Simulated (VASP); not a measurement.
A run of VASP 6.6.1 is set up as follows.

INCAR

```
SYSTEM = B
PREC = Accurate
ENCUT = 500
EDIFF = 1E-7
ISMEAR = -1
SIGMA = 0.08
LREAL = .False.
LASPH = .True.
NELM = 120
ALGO = Normal
ISIF = 3
LWAVE = .False.
LCHARG = .False.
GGA = PE
IBRION = 2
NSW = 100
EDIFFG = -0.1
GGA_COMPAT = .False.
NELMIN = 4
```

File KPOINTS:

```
Automatic mesh
0
Gamma
  18 18 18
  0 0 0
```

Contents of POSCAR:

```
B
1.0
   -1.4062500000      1.4062500000      1.4062500000
    1.4062500000     -1.4062500000      1.4062500000
    1.4062500000      1.4062500000     -1.4062500000
B
1
Direct
    0.0000000000      0.0000000000      0.0000000000
```

Potentials or basis: VASP PAW PBE potentials, release 64 (B).

The run is started by

```bash
$ cat potpaw_PBE.64/B/POTCAR > POTCAR
$ mpirun -np 1 vasp_std > vasp.out
```

(1) What does it give for the relaxed volume?

(2) Predict the space group after relaxing (to 0.1 Å).

(3) Estimate the band gap on the k mesh.

Results:

(1) 6.15 Å³/atom.

(2) Im-3m (No. 229).

(3) zero (an odd number of electrons rules out a gap without spin polarisation).

Caveat: the volume moved by over 15 % at a fixed basis, so the end points are rough; an odd number of electrons without spin polarisation forces a metal; a magnetic or distorted state may lie lower.

The PBE cell relaxation behind this took 19 s of wall time on one MPI rank of Intel Xeon 8481C. The host was shared with other jobs, which can slow a run.
